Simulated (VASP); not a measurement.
Si3S: single point with PBE

Crystal: Si3S.

```
Si S
1.0
    -2.71534    2.71534    2.71534
     2.71534   -2.71534    2.71534
     2.71534    2.71534   -2.71534
Si S
3 1
Direct
  0.00000 0.50000 0.50000
  0.50000 0.00000 0.50000
  0.50000 0.50000 0.00000
  0.00000 0.00000 0.00000
```

The cell was generated, and may not be a known phase.

```yaml
Program: VASP 6.6.1
Task: single point
Functional: PBE
Potentials_or_basis: VASP PAW PBE potentials, release 64 (Si, S)
Cutoff: 500 eV
k_mesh: 4 × 4 × 4
Occupations: gaussian, width 0.1 eV
Spin: no spin polarisation
```

- Pressure: -12.3 GPa
- Band gap on the k mesh: zero (bands 9 and 10 overlap by 3.25 eV)

Levels at points of the mesh, in eV from the Fermi level:
| k point | band 7 | band 8 | band 9 | band 10 | band 11 | band 12 |
| --- | --- | --- | --- | --- | --- | --- |
| (0.00, 0.00, 0.00) | -3.55 | -1.86 | -1.86 | -1.86 | 2.95 | 2.95 |
| (0.50, 0.00, 0.00) | -1.46 | -0.91 | 0.48 | 0.67 | 2.19 | 3.05 |
| (0.50, 0.50, 0.50) | -0.65 | -0.50 | -0.50 | -0.50 | 5.99 | 5.99 |

It took 9.9 s on 1 thread of Intel Xeon 8481C, on a shared host, peak memory 0.19 GiB.

Caveat: the k points lie up to 0.41 Å⁻¹ apart, too coarse for converged energies and pressures of a metal.
